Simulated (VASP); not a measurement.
A run of VASP 6.6.1 is set up as follows.

File INCAR:

```
  PREC = Accurate
  ENCUT = 520
  EDIFF = 1E-6
  ISMEAR = -1
  SIGMA = 0.1
  LREAL = False
  LASPH = True
  NELM = 80
  ALGO = Normal
  ISIF = 2
  LWAVE = False
  LCHARG = False
  GGA = PS
  NBANDS = 11
```

The input KPOINTS:

```
regular mesh
0
Gamma
  26 26 26
```

The input POSCAR:

```
Ni
1.0
    0.0000000000      1.6822447297      1.6822447297
    1.6822447297      0.0000000000      1.6822447297
    1.6822447297      1.6822447297      0.0000000000
Ni
1
Direct
    0.0000000000      0.0000000000      0.0000000000
```

Potentials or basis: VASP PAW PBE potentials, release 64 (Ni).

Launch:

```sh
$ cat potpaw_PBE.64/Ni/POTCAR > POTCAR
$ mpirun -np 1 vasp_std > vasp.out
```

Task: Estimate the pressure.

Result: 23.5 GPa.

Task: What does it give for the band gap on the k mesh?

Result: Zero (band 5 reaches 11.27 eV, above the bottom of band 6 at 10.09 eV).

Caveat: the PAW data sets were made with another functional, which shifts forces and pressure a little; the run has no spin polarisation. Spin polarisation is off, so any magnetic state and its effect on volume and gap are missing.

Run time: the PBEsol single point behind this took 25 s on one MPI rank of AMD EPYC 9R45 (Zen 5). The host was shared with other jobs.
